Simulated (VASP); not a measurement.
# Nb2Te6Mo (P-31m) in VASP: a series of runs

Runs on Nb2Te6Mo. Level: PBE. Tasks: single point.

Program: VASP 6.6.1. These are calculated values, not measurements. Logs are shortened: lines on timing, memory, paths and dates and some standing lists are left out, and cuts for length are marked.

## Step 1: The cell of the first run

Symmetry: P-31m, No. 162, trigonal system. Conventional cell: a = 6.268 Å, b = 6.268 Å, c = 7.839 Å, α = 90.00°, β = 90.00°, γ = 120.00°. Within 3.7 Å of Nb (site symmetry 32) lie 6 Te at 2.80 Å and 3 Mo at 3.62 Å and 3 Nb at 3.62 Å. Within 3.7 Å of Te (site symmetry m) lie 1 Mo at 2.77 Å and 2 Nb at 2.80 Å and 6 Te at 3.57 to 3.64 Å. Mo (site symmetry -3m) has 6 Te at 2.77 Å and 6 Nb at 3.62 Å within 3.7 Å.

## Step 2: Single point, PBE

Input file INCAR:

```
ALGO     = Normal         # electronic algorithm
EDIFF    = 1E-6           # SCF threshold, eV
ENCUT    = 500            # plane-wave cutoff, eV
GGA      = PE             # functional
GGA_COMPAT= False        
ISIF     = 2              # what is computed and relaxed
ISMEAR   = 0              # smearing method
LASPH    = True           # aspherical terms in the spheres
LCHARG   = False          # write CHGCAR
LREAL    = False          # projectors in reciprocal space
LWAVE    = False          # write WAVECAR
NBANDS   = 48             # bands
NELM     = 120            # most SCF steps
PREC     = Accurate       # precision mode
SIGMA    = 0.2            # smearing width, eV
```

Input file KPOINTS:

```
k-points
0
Gamma
  6 6 4
```

Input file POSCAR:

```
Nb2Te6Mo
1.0
    6.2677079203      0.0000000289      0.0000000000
   -3.1338539851      5.4279942680      0.0000000000
    0.0000000000      0.0000000000      7.8393761000
Nb Te Mo
2 6 1
Direct
    0.3333333333      0.6666666667      0.0000000000
    0.6666666667      0.3333333333      0.0000000000
    0.6709380000      1.0000000000      0.7639830000
    0.3290620000      0.3290620000      0.7639830000
    1.0000000000      0.6709380000      0.7639830000
    0.3290620000      1.0000000000      0.2360170000
    1.0000000000      0.3290620000      0.2360170000
    0.6709380000      0.6709380000      0.2360170000
    0.0000000000      0.0000000000      0.0000000000
```

Potentials or basis: VASP PAW PBE potentials, release 64 (Nb_sv, Te, Mo_sv).

Command:

```sh
$ cat potpaw_PBE.64/Nb_sv/POTCAR potpaw_PBE.64/Te/POTCAR potpaw_PBE.64/Mo_sv/POTCAR > POTCAR
$ mpirun -np 1 vasp_std > vasp.out
```

OUTCAR:

```text
EDIFF = 1E-6
   ENCUT = 500
   GGA = PE
   ISIF = 2
   ISMEAR = 0
   LASPH = True
   LREAL = False
   NELM = 120
   PREC = Accurate

 ion  position               nearest neighbor table
   1  0.333  0.667  0.000-   6 2.80   5 2.80   7 2.80   3 2.80   4 2.80   8 2.80
   2  0.667  0.333  0.000-   3 2.80   7 2.80   5 2.80   6 2.80   8 2.80   4 2.80
   3  0.671  0.000  0.764-   9 2.77   2 2.80   1 2.80   5 3.57   4 3.57   4 3.64   5 3.64   4 3.64
                             5 3.64
   4  0.329  0.329  0.764-   9 2.77   1 2.80   2 2.80   5 3.57   3 3.57   5 3.64   3 3.64   3 3.64
                             5 3.64
   5  0.000  0.671  0.764-   9 2.77   1 2.80   2 2.80   3 3.57   4 3.57   4 3.64   3 3.64   3 3.64
                             4 3.64
   6  0.329  0.000  0.236-   9 2.77   1 2.80   2 2.80   7 3.57   8 3.57   8 3.64   7 3.64   8 3.64
                             7 3.64
   7  0.000  0.329  0.236-   9 2.77   2 2.80   1 2.80   6 3.57   8 3.57   8 3.64   6 3.64   6 3.64
                             8 3.64
   8  0.671  0.671  0.236-   9 2.77   2 2.80   1 2.80   7 3.57   6 3.57   7 3.64   6 3.64   6 3.64
                             7 3.64
   9  0.000  0.000  0.000-   5 2.77   7 2.77   6 2.77   3 2.77   4 2.77   8 2.77

  LATTYP: Found a hexagonal cell.
 ALAT       =     6.2677079203
 C/A-ratio  =     1.2507564487

  Lattice vectors:

 A1 = (   6.2677079203,   0.0000000289,   0.0000000000)
 A2 = (  -3.1338539851,   5.4279942680,   0.0000000000)
 A3 = (   0.0000000000,   0.0000000000,   7.8393761000)

Analysis of symmetry for initial positions (statically):
=====================================================================
 Subroutine PRICEL returns:
 Original cell was already a primitive cell.

 Routine SETGRP: Setting up the symmetry group for a
 hexagonal supercell.

 Subroutine GETGRP returns: Found 12 space group operations
 (whereof 12 operations were pure point group operations)
 out of a pool of 24 trial point group operations.

The static configuration has the point symmetry D_3d.

Analysis of symmetry for dynamics (positions and initial velocities):
=====================================================================
 Subroutine PRICEL returns:
 Original cell was already a primitive cell.

 Routine SETGRP: Setting up the symmetry group for a
 hexagonal supercell.

 Subroutine GETGRP returns: Found 12 space group operations
 (whereof 12 operations were pure point group operations)
 out of a pool of 24 trial point group operations.

The dynamic configuration has the point symmetry D_3d.

 Subroutine INISYM returns: Found 12 space group operations
 (whereof 12 operations are pure point group operations),
 and found     1 'primitive' translations

----------------------------------------------------------------------------------------

                                     Primitive cell

  volume of cell :     266.7041

  direct lattice vectors                    reciprocal lattice vectors
     6.267707920  0.000000029  0.000000000     0.159547958  0.092115057  0.000000000
    -3.133853985  5.427994268  0.000000000    -0.000000001  0.184230113  0.000000000
     0.000000000  0.000000000  7.839376100     0.000000000  0.000000000  0.127561172

  length of vectors
     6.267707920  6.267707920  7.839376100     0.184230113  0.184230113  0.127561172

  position of ions in fractional coordinates (direct lattice)
     0.333333333  0.666666667  0.000000000
     0.666666667  0.333333333  0.000000000
     0.670938000  0.000000000  0.763983000
     0.329062000  0.329062000  0.763983000
     1.000000000  0.670938000  0.763983000
     0.329062000  0.000000000  0.236017000
     1.000000000  0.329062000  0.236017000
     0.670938000  0.670938000  0.236017000
     0.000000000  0.000000000  0.000000000

  ion indices of the primitive-cell ions
   primitive index   ion index
                 1           1
                 2           2
                 3           3
                 4           4
                 5           5
                 6           6
                 7           7
                 8           8
                 9           9

----------------------------------------------------------------------------------------

 KPOINTS: k-points

Automatic generation of k-mesh.
 Grid dimensions read from file:
 generate k-points for:    6    6    4

 Generating k-lattice:

  Cartesian coordinates                     Fractional coordinates (reciprocal lattice)
     0.026591326  0.015352510  0.000000000     0.166666667 -0.000000000  0.000000000
    -0.000000000  0.030705019  0.000000000     0.000000000  0.166666667  0.000000000
     0.000000000  0.000000000  0.031890293     0.000000000  0.000000000  0.250000000

  Length of vectors
     0.030705019  0.030705019  0.031890293

  Shift w.r.t. Gamma in fractional coordinates (k-lattice)
     0.000000000  0.000000000  0.000000000

 Subroutine IBZKPT returns following result:
[... 36 lines left out ...]
   NSW    =      0    number of steps for IOM
   IBRION =     -1    ionic relax: 0-MD 1-quasi-New 2-CG
   NFREE  =      0    steps in history (QN), initial steepest desc. (CG)
   ISIF   =      2    stress and relaxation
   ISYM   =      2    0-nonsym 1-usesym 2-fastsym
   POTIM  = 0.5000    time-step for ionic-motion
   TEBEG  =    0.0;   TEEND  =   0.0 temperature during run
   PSTRESS=    0.0 pullay stress
   NELECT =      76.0000    total number of electrons
   NUPDOWN=      -1.0000    fix difference up-down
   EMIN   =  10.00;   EMAX   =-10.00  energy-range for DOS
   EFERMI =   0.00;   METHOD = LEGACY
   ISMEAR =     0;   SIGMA  =   0.20  broadening in eV -4-tet -1-fermi 0-gaus
   EFERMI_NEDOS =   21; number of points for ismear=-14 and -15
   IALGO  =     38    algorithm
   IMIX   =      4    mixing-type and parameters
     AMIX     =   0.40;   BMIX     =  1.00
     AMIX_MAG =   1.60;   BMIX_MAG =  1.00
  volume/ion in A,a.u.               =      29.63       199.98
  Fermi-wavevector in a.u.,A,eV,Ry     =   1.077299  2.035799 15.790548  1.160573
  Thomas-Fermi vector in A             =   2.213207
   LORBIT       =      0    0 simple, 1 ext, 2 COOP (PROOUT), +10 PAW based schemes
   GGA     = PE    functional components
   LHFCALC =     F    Hartree Fock is set to
   AEXX    =    0.0000 exact exchange contribution
   IVDW    =     0    specifies the selected vdW correction
   LEPSILON=     F    determine dielectric tensor
   LRPA    =     F    only Hartree local field effects (RPA)
 non-spin polarized calculation
 Gauss-broadening in eV      SIGMA  =   0.20
  energy-cutoff  :      500.00
  volume of cell :      266.70
 maximum number of plane-waves:      6821
 NGX is ok and might be reduce to    48

 number of electron      76.0000004 magnetization

 Free energy of the ion-electron system (eV)
  ---------------------------------------------------
  ext. energy  EPLUGINS =         0.00000000
  ---------------------------------------------------
  free energy    TOTEN  =       -53.20715490 eV

  energy without entropy =      -53.11473961  energy(sigma->0) =      -53.16094725

 E-fermi :   6.5352     XC(G=0):  -9.4606

 val. band max:        6.5249962227   @ k =   0.1667   0.1667   0.5000
 cond. band min:       6.5450900140   @ k =  -0.1667   0.3333   0.2500
 fundamental gap:      0.0200937912
 Fermi energy:         6.5351854148

 k-point     1 :       0.0000    0.0000    0.0000
  band No.  band energies     occupation
      1     -54.4837      2.00000
      2     -48.8161      2.00000
      3     -48.8073      2.00000
      4     -28.6272      2.00000
      5     -28.6272      2.00000
      6     -28.5067      2.00000
[... 40 lines left out ...]
     47       9.0118      0.00000
     48       9.3714      0.00000

 k-point     2 :       0.1667    0.0000    0.0000
  band No.  band energies     occupation
      1     -54.4837      2.00000
      2     -48.8155      2.00000
      3     -48.8078      2.00000
      4     -28.6272      2.00000
      5     -28.6271      2.00000
      6     -28.5067      2.00000
[... 1114 lines left out ...]
 k-point    24 :       0.3333    0.3333    0.5000
  band No.  band energies     occupation
      1     -54.4837      2.00000
      2     -48.8117      2.00000
      3     -48.8117      2.00000
      4     -28.6271      2.00000
      5     -28.6271      2.00000
      6     -28.5066      2.00000
[... 40 lines left out ...]
     47       9.1246      0.00000
     48       9.3235      0.00000

------------------------ aborting loop because EDIFF is reached ----------------------------------------

  FORCE on cell =-STRESS in cart. coord.  units (eV):
  Direction    XX          YY          ZZ          XY          YZ          ZX
  --------------------------------------------------------------------------------------
  -------------------------------------------------------------------------------------
  Total       -0.1175265     -0.1175265      0.0968357     -0.0000000     -0.0000000      0.0000000
  in kB       -0.7060196     -0.7060196      0.5817231     -0.0000000     -0.0000000      0.0000000
  external PRESSURE =      -0.2767721 kB  Pullay stress =       0.0000000 kB

 VOLUME and BASIS-vectors are now :
 -----------------------------------------------------------------------------
  energy-cutoff  :      500.00
  volume of cell :      266.70
      direct lattice vectors                 reciprocal lattice vectors
     6.267707920  0.000000029  0.000000000     0.159547958  0.092115057  0.000000000
    -3.133853985  5.427994268  0.000000000    -0.000000001  0.184230113  0.000000000
     0.000000000  0.000000000  7.839376100     0.000000000  0.000000000  0.127561172

 POSITION                                       TOTAL-FORCE (eV/Angst)
 -----------------------------------------------------------------------------------
     -0.00000      3.61866      0.00000         0.000000     -0.000000     -0.000000
      3.13385      1.80933      0.00000        -0.000000      0.000000     -0.000000
      4.20524      0.00000      5.98915        -0.007693     -0.000000     -0.011270
      1.03123      1.78615      5.98915         0.003846      0.006662     -0.011270
     -2.10262      3.64185      5.98915         0.003846     -0.006662     -0.011270
      2.06246      0.00000      1.85023         0.007693      0.000000      0.011270
     -1.03123      1.78615      1.85023        -0.003846      0.006662      0.011270
      2.10262      3.64185      1.85023        -0.003846     -0.006662      0.011270
      0.00000      0.00000      0.00000         0.000000      0.000000     -0.000000
 -----------------------------------------------------------------------------------
    total drift:                               -0.000000      0.000000      0.000000

  FREE ENERGIE OF THE ION-ELECTRON SYSTEM (eV)
  ---------------------------------------------------
  free  energy   TOTEN  =       -53.2071548991 eV

  energy  without entropy=      -53.1147396105  energy(sigma->0) =      -53.16094725
```

Wall time 13 min (1 thread of Oxide Virtual Turin-like, shared host); peak memory 0.51 GiB.

Results:

| Item | Value |
| --- | --- |
| Free energy | -53.2072 eV |
| Pressure | 0.0 GPa |
| Largest force | 0.014 eV/Å |
| Band gap on the k mesh | zero (bands 38 and 39 overlap by 1.49 eV) |

Forces in eV/Å, atoms in the order of the input:
```
Nb   0.000  0.000  0.000
Nb   0.000  0.000  0.000
Te  -0.008  0.000 -0.011
Te   0.004  0.007 -0.011
Te   0.004 -0.007 -0.011
Te   0.008  0.000  0.011
Te  -0.004  0.007  0.011
Te  -0.004 -0.007  0.011
Mo   0.000  0.000  0.000
```

Stress tensor (GPa, compression positive):
```
-0.07  0.00  0.00
 0.00 -0.07  0.00
 0.00  0.00  0.06
```

Caveat: spin-orbit coupling is left out, which moves the levels of the heavy elements; this functional lacks dispersion, which binds layers or chains, so the pressure and a relaxed spacing across them are unreliable.

## Step 3: Single point, PBE

This run uses another cell than the first one, of 29.36 Å³/atom.

Input file INCAR:

```
PREC = Accurate ; ENCUT = 500
EDIFF = 1E-6 ; ISMEAR = -1
SIGMA = 0.15 ; LREAL = False
LASPH = True ; NELM = 120
ALGO = Normal ; ISIF = 2
LWAVE = False ; LCHARG = True
GGA = PE ; LELF = True
LVHAR = True ; NBANDS = 48
GGA_COMPAT = False
```

Input file KPOINTS:

```
Automatic mesh
0
Gamma
  6 6 6
```

Input file POSCAR:

```
Nb2Te6Mo
1.0
    6.2630230322      0.0000000288      0.0000000000
   -3.1315115411      5.4239370359      0.0000000000
    0.0000000000      0.0000000000      7.7773045609
Nb Te Mo
2 6 1
Direct
    0.3333333333      0.6666666667      0.0000000000
    0.6666666667      0.3333333333      0.0000000000
    0.6708220999      0.0000000000      0.7614223273
    0.3291779001      0.3291779001      0.7614223273
    0.0000000000      0.6708220999      0.7614223273
    0.3291779001      0.0000000000      0.2385776727
    0.0000000000      0.3291779001      0.2385776727
    0.6708220999      0.6708220999      0.2385776727
    0.0000000000      0.0000000000      0.0000000000
```

Potentials or basis: VASP PAW PBE potentials, release 64 (Nb_sv, Te, Mo_sv).

Command:

```sh
$ cat potpaw_PBE.64/Nb_sv/POTCAR potpaw_PBE.64/Te/POTCAR potpaw_PBE.64/Mo_sv/POTCAR > POTCAR
$ mpirun -np 1 vasp_std > vasp.out
```

It took 14 min on 1 thread of Oxide Virtual Turin-like, shared host; peak memory 0.56 GiB.

It converged, with:

```yaml
Free_energy: -53.3383 eV
Pressure: -0.1 GPa
Largest_force: 0.006 eV/Å
Band_gap_on_the_k_mesh: zero (bands 38 and 39 overlap by 1.48 eV)
```

Forces in eV/Å, atoms in the order of the input:
```
Nb   0.000  0.000  0.000
Nb   0.000  0.000  0.000
Te  -0.006  0.000  0.002
Te   0.003  0.005  0.002
Te   0.003 -0.005  0.002
Te   0.006  0.000 -0.002
Te  -0.003  0.005 -0.002
Te  -0.003 -0.005 -0.002
Mo   0.000  0.000  0.000
```

Levels at points of the mesh, in eV from the Fermi level:
```
           k point  band 34  band 35  band 36  band 37  band 38  band 39  band 40  band 41  band 42  band 43
(0.00, 0.00, 0.00)    -1.49    -0.80    -0.17    -0.17     0.83     0.83     0.92     1.17     1.17     1.27
(0.50, 0.00, 0.00)    -1.19    -1.18    -1.11    -0.60    -0.43    -0.06     0.66     0.95     1.07     1.42
(0.00, 0.00, 0.50)    -2.05    -0.19    -0.19    -0.18     0.56     0.56     0.86     0.86     0.97     1.22
(0.50, 0.00, 0.50)    -1.44    -1.42    -1.32    -0.51    -0.16     0.23     0.41     0.70     1.36     1.40
```

Caveat: spin-orbit coupling is left out, which moves the levels of the heavy elements; this functional lacks dispersion, which binds layers or chains, so the pressure and a relaxed spacing across them are unreliable.

## Step 4: Single point, PBE

Input file INCAR:

```
SYSTEM = Nb2Te6Mo
PREC     = Accurate       ! precision mode
ENCUT    = 500            ! plane-wave cutoff, eV
EDIFF    = 1E-6           ! SCF threshold, eV
ISMEAR   = 0              ! smearing method
SIGMA    = 0.1            ! smearing width, eV
LREAL    = .FALSE.        ! projectors in reciprocal space
LASPH    = .TRUE.         ! aspherical terms in the spheres
NELM     = 120            ! most SCF steps
ALGO     = Normal         ! electronic algorithm
ISIF     = 2              ! what is computed and relaxed
LWAVE    = .FALSE.        ! write WAVECAR
LCHARG   = .FALSE.        ! write CHGCAR
GGA      = PE             ! functional
NBANDS   = 48             ! bands
GGA_COMPAT= .FALSE.
```

Input file KPOINTS:

```
regular mesh
0
G
  6 6 6
  0 0 0
```

Input file POSCAR:

```
Nb2Te6Mo
1.0
    6.2677079203      0.0000000289      0.0000000000
   -3.1338539851      5.4279942680      0.0000000000
    0.0000000000      0.0000000000      7.8393761000
Nb Te Mo
2 6 1
Direct
    0.3333333333      0.6666666667      0.0000000000
    0.6666666667      0.3333333333      0.0000000000
    0.6709380000      0.0000000000      0.7639830000
    0.3290620000      0.3290620000      0.7639830000
    0.0000000000      0.6709380000      0.7639830000
    0.3290620000      0.0000000000      0.2360170000
    0.0000000000      0.3290620000      0.2360170000
    0.6709380000      0.6709380000      0.2360170000
    0.0000000000      0.0000000000      0.0000000000
```

Command:

```sh
$ cat potpaw_PBE.64/Nb_sv/POTCAR potpaw_PBE.64/Te/POTCAR potpaw_PBE.64/Mo_sv/POTCAR > POTCAR
$ mpirun -np 1 vasp_std > vasp.out
```

Wall time 15 min (1 thread of Oxide Virtual Turin-like, shared host); peak memory 0.58 GiB.

It converged, with:

```
Free energy            : -53.1727 eV
Pressure               : 0.0 GPa
Largest force          : 0.005 eV/Å
Band gap on the k mesh : zero (bands 38 and 39 overlap by 1.49 eV)
```

Forces on the atoms (eV/Å):
```
Nb   0.000  0.000  0.000
Nb   0.000  0.000  0.000
Te  -0.005  0.000  0.000
Te   0.003  0.005  0.000
Te   0.003 -0.005  0.000
Te   0.005  0.000  0.000
Te  -0.003  0.005  0.000
Te  -0.003 -0.005  0.000
Mo   0.000  0.000  0.000
```

Stress tensor (GPa, compression positive):
```
-0.08  0.00  0.00
 0.00 -0.08  0.00
 0.00  0.00  0.01
```

Levels at points of the mesh, in eV from the Fermi level:
| k point | band 36 | band 37 | band 38 | band 39 | band 40 | band 41 |
| --- | --- | --- | --- | --- | --- | --- |
| (0.00, 0.00, 0.00) | -0.12 | -0.12 | 0.87 | 0.87 | 0.97 | 1.21 |
| (0.50, 0.00, 0.00) | -1.06 | -0.56 | -0.36 | -0.01 | 0.70 | 0.99 |
| (0.00, 0.00, 0.50) | -0.14 | -0.13 | 0.63 | 0.63 | 0.93 | 0.93 |
| (0.50, 0.00, 0.50) | -1.26 | -0.47 | -0.11 | 0.27 | 0.47 | 0.75 |

Caveat: spin-orbit coupling is left out, which moves the levels of the heavy elements; this functional lacks dispersion, which binds layers or chains, so the pressure and a relaxed spacing across them are unreliable.

## Step 5: The runs side by side

| cell | k mesh | smearing | gap on the mesh (eV) | pressure (GPa) | largest force (eV/Å) |
| --- | --- | --- | --- | --- | --- |
| a = 6.268, b = 6.268, c = 7.839 Å, angles 90.0, 90.0, 120.0°, 9 atoms, atomic positions A | 6 × 6 × 4 | gaussian 0.2 eV | none | 0.0 | 0.01 |
| a = 6.263, b = 6.263, c = 7.777 Å, angles 90.0, 90.0, 120.0°, 9 atoms, atomic positions B | 6 × 6 × 6 | fermi-dirac 0.15 eV | none | -0.1 | 0.01 |
| a = 6.268, b = 6.268, c = 7.839 Å, angles 90.0, 90.0, 120.0°, 9 atoms, atomic positions A | 6 × 6 × 6 | gaussian 0.1 eV | none | 0.0 | 0.01 |

Alike in all rows: task single point; level PBE; potentials or basis VASP PAW PBE potentials, release 64 (Nb_sv, Te, Mo_sv); no spin polarisation; cutoff (eV) 500.

Caveats: spin-orbit coupling is left out, which moves the levels of the heavy elements; this functional lacks dispersion, which binds layers or chains, so the pressure and a relaxed spacing across them are unreliable.

Absolute energies hang on the potentials; compare differences alone.

The gap in the log of VASP goes by the Fermi energy; the results here count the filled bands.